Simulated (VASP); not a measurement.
Input of a VASP 6.6.1 run:

INCAR

```
SYSTEM = Hg
PREC     = Accurate       ! precision mode
ENCUT    = 550            ! plane-wave cutoff, eV
EDIFF    = 1E-6           ! SCF threshold, eV
ISMEAR   = -1             ! smearing method
SIGMA    = 0.1            ! smearing width, eV
LREAL    = .False.        ! projectors in reciprocal space
LASPH    = .True.         ! aspherical terms in the spheres
NELM     = 120            ! most SCF steps
ALGO     = Normal         ! electronic algorithm
ISIF     = 2              ! what is computed and relaxed
LWAVE    = .False.        ! write WAVECAR
LCHARG   = .True.         ! write CHGCAR
GGA      = CA             ! functional
LELF     = .True.         ! ELF
LVHAR    = .True.       
NBANDS   = 48             ! bands
GGA_COMPAT= .False.
```

The input KPOINTS:

```
Automatic mesh
0
Gamma
  13 13 4
  0 0 0
```

Contents of POSCAR:

```
Hg
1.0
    2.9917059447      0.0000000000      0.0000000000
   -1.4958529723      2.5908933487      0.0000000000
    0.0000000000      0.0000000000     10.0701600235
Hg
4
Direct
    0.0000000000      1.0000000000      0.0000000000
    0.0000000000      1.0000000000      0.5000000000
    0.3333333333      0.6666666667      0.2500000000
    0.6666666667      0.3333333333      0.7500000000
```

Potentials or basis: VASP PAW LDA potentials, release 64 (Hg_sv_GW).

Launch:

```sh
$ cat potpaw_LDA.64/Hg_sv_GW/POTCAR > POTCAR
$ mpirun -np 1 vasp_std > vasp.out
```

**Question.** What does it give for the band gap on the k mesh?

**Answer.** Zero (bands 40 and 41 overlap by 2.05 eV).

**Question.** Predict the pressure.

**Answer.** 9.9 GPa.

Stress tensor (GPa, compression positive):
```
10.01  0.00  0.00
 0.00 10.01  0.00
 0.00  0.00  9.53
```

Caveat: the cell stands under pressure; spin-orbit coupling is left out, which moves the levels of the heavy elements.

Timing: the LDA single point behind this (4 atoms in its input) took 3 min of wall time on one MPI rank of Intel Xeon Platinum 8488C (Sapphire Rapids). The host was shared with other jobs.
